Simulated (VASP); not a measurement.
Set up this calculation in VASP 6.6.1, as the native input.

| Item | Value |
| --- | --- |
| Task | single point |
| Functional | PBE |
| Potentials or basis | VASP PAW PBE potentials, release 64 (K_sv, Fe, O) |
| Cutoff | 600 eV |
| k mesh | 3 × 3 × 6 |
| Occupations | gaussian, width 0.1 eV |
| Spin | collinear spin, ferromagnetic start |
| Starting moments | [0.0, 0.0, 4.0, 0.0, 0.0, 0.0] μB |
| Dipole correction | no |
| Further INCAR settings | ALGO = Normal; EDIFF = 1e-06; NBANDS = 35 |

The structure of K2FeO3 lies in POSCAR:

```
K2FeO3
1.0
    5.9874734300      0.0000000000      0.0000000000
   -2.9937367100      5.1853040900      0.0000000000
    0.0000000000      0.0000000000      3.4724283600
K Fe O
2 1 3
Direct
    0.6666666700      0.3333333300      0.5000000000
    0.3333333300      0.6666666700      0.5000000000
    0.0000000000      0.0000000000      0.5000000000
    0.0000000000      0.5000000000      0.0000000000
    0.5000000000      0.5000000000      0.0000000000
    0.5000000000      0.0000000000      0.0000000000
```

The cell was generated, and may not be a known phase.

These files were run (other wordings do the same):

INCAR

```
  PREC = Accurate
  ENCUT = 600
  EDIFF = 1E-6
  ISMEAR = 0
  SIGMA = 0.1
  LREAL = F
  LASPH = T
  NELM = 200
  ALGO = Normal
  ISIF = 2
  LWAVE = F
  LCHARG = F
  ISPIN = 2
  MAGMOM = 0 0 4 0 0 0
  LORBIT = 11
  LMAXMIX = 4
  GGA = PE
  NBANDS = 35
  GGA_COMPAT = F
```

KPOINTS

```
regular mesh
0
Gamma
  3 3 6
```

Potentials or basis: VASP PAW PBE potentials, release 64 (K_sv, Fe, O).

The run is started by

```sh
$ cat potpaw_PBE.64/K_sv/POTCAR potpaw_PBE.64/Fe/POTCAR potpaw_PBE.64/O/POTCAR > POTCAR
$ mpirun -np 1 vasp_std > vasp.out
```

Results of the run:

```
Pressure                                              : 5.8 GPa
Net moment                                            : 1.02 μB per cell
Site moments                                          : K -0.03; Fe +3.44; O -0.72 μB
Valence electrons inside the program's atomic spheres : K 7.67; Fe 6.36; O 4.79
```

Caveat: the k points lie up to 0.40 Å⁻¹ apart; a cell with one magnetic atom can't hold antiferromagnetic order, which such compounds often take.

It took 5.8 min on 1 thread of Oxide Virtual Turin-like Processor, on a shared host, peak memory 0.3 GiB.
